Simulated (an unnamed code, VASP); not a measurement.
**W16CO: VASP beside the unnamed code**

The input INCAR:

```
PREC     = Accurate       # precision mode
ENCUT    = 520            # plane-wave cutoff, eV
EDIFF    = 1E-6           # SCF threshold, eV
ISMEAR   = 0              # smearing method
SIGMA    = 0.1            # smearing width, eV
LREAL    = Auto         
LASPH    = T              # aspherical terms in the spheres
NELM     = 60             # most SCF steps
ALGO     = Normal         # electronic algorithm
ISIF     = 2              # what is computed and relaxed
LWAVE    = F              # write WAVECAR
LCHARG   = F              # write CHGCAR
LDIPOL   = T            
IDIPOL   = 3            
DIPOL    = 0.5 0.5 0.296
GGA      = PE             # functional
IVDW     = 12             # dispersion correction
NBANDS   = 132            # bands
```

Contents of KPOINTS:

```
Automatic mesh
0
Gamma
  4 4 1
```

Contents of POSCAR:

```
W16CO
1.0
    6.3190634612      0.0000000000      0.0000000000
    0.0000000000      6.3190634612      0.0000000000
    0.0000000000      0.0000000000     23.6917534247
W O C
16 1 1
Direct
    0.2500000000      0.2500000000      0.1688351186
    0.2500000000      0.7500000000      0.1688351186
    0.7500000000      0.2500000000      0.1688351186
    0.7500000000      0.7500000000      0.1688351186
    0.0000000000      0.0000000000      0.2355151079
    0.0000000000      0.5000000000      0.2355151079
    0.5000000000      0.0000000000      0.2355151079
    0.5000000000      0.5000000000      0.2355151079
    0.2500000000      0.2500000000      0.3053545434
    0.2500000000      0.7500000000      0.3053545434
    0.7500000000      0.2500000000      0.3053545434
    0.7500000000      0.7500000000      0.3053545434
    0.0000000000      0.0000000000      0.3647578662
    0.0000000000      0.5000000000      0.3647578662
    0.5000000000      0.0000000000      0.3647578662
    0.5000000000      0.5000000000      0.3647578662
    0.0000000000      0.0000000000      0.4913842051
    0.0000000000      0.0000000000      0.5399243017
```

Input for the unnamed code:

```yaml
crystal:
  lattice:
    - [6.3190634612, 0.0, 0.0]
    - [0.0, 6.3190634612, 0.0]
    - [0.0, 0.0, 23.6917534247]
  atoms:
    - { symbol: W, position: [0.25, 0.25, 0.1688351186] }
    - { symbol: W, position: [0.25, 0.75, 0.1688351186] }
    - { symbol: W, position: [0.75, 0.25, 0.1688351186] }
    - { symbol: W, position: [0.75, 0.75, 0.1688351186] }
    - { symbol: W, position: [0.0, 0.0, 0.2355151079] }
    - { symbol: W, position: [0.0, 0.5, 0.2355151079] }
    - { symbol: W, position: [0.5, 0.0, 0.2355151079] }
    - { symbol: W, position: [0.5, 0.5, 0.2355151079] }
    - { symbol: W, position: [0.25, 0.25, 0.3053545434] }
    - { symbol: W, position: [0.25, 0.75, 0.3053545434] }
    - { symbol: W, position: [0.75, 0.25, 0.3053545434] }
    - { symbol: W, position: [0.75, 0.75, 0.3053545434] }
    - { symbol: W, position: [0.0, 0.0, 0.3647578662] }
    - { symbol: W, position: [0.0, 0.5, 0.3647578662] }
    - { symbol: W, position: [0.5, 0.0, 0.3647578662] }
    - { symbol: W, position: [0.5, 0.5, 0.3647578662] }
    - { symbol: O, position: [0.0, 0.0, 0.4913842051] }
    - { symbol: C, position: [0.0, 0.0, 0.5399243017] }
basis:
  ecutwfc: 420
kpoints:
  mp_grid: { grid: [4, 4, 1] }
hamiltonian:
  xc: pbe
  pseudopotentials: { kind: paw, paw: { folder: soft_1 } }
  dispersion: d3bj
scf:
  occupations: { method: gaussian, width: 0.1 }
output:
  forces: true
  eigenvalues: true
efield:
  axis: 3
  dipole_correction: true
  ramp_width: 0.04
```

Alike in both runs: task single point; functional PBE; dispersion D3(BJ); k mesh 4 × 4 × 1; occupations gaussian, width 0.1 eV; no spin polarisation.

```csv
,VASP,unnamed code
version,VASP 6.6.1,unnamed code
potentials or method,"VASP PAW PBE potentials, release 64 (W_sv, O, C)","scalar-relativistic, plane waves, PAW"
plane-wave cutoff (eV),520,420
valence electrons in the cell,234,234
```

VASP gave:

| Quantity | Value |
| --- | --- |
| gap on the k mesh at the Fermi level (eV) | none |
| rms of the force components (eV/Å) | 0.698 |

**Question.** What did the unnamed code give for the same quantities?

**Answer.** gap on the k mesh at the Fermi level (eV): none; rms of the force components (eV/Å): 0.737.

Atom by atom the forces differ by 0.159 eV/Å (rms over components). A gap of «none» marks a metal or a gap that the smearing closes.

Spin-orbit coupling is off throughout. Noted on VASP's run: the standard files for N, O and F lose accuracy on very short bonds.

Time and hardware:

- unnamed code: 71 s of wall time on 4 threads of an Arm Neoverse N1, started by `dft run input.yaml --threads 4 --pin off --max-ram 12288MiB --backend cpu --events-out ev --progress --plain --runs-dir out`.

Each time is that of a single run on a host shared with other jobs, which can slow it. A time includes anything else that the run computed. The unnamed code was a development build.
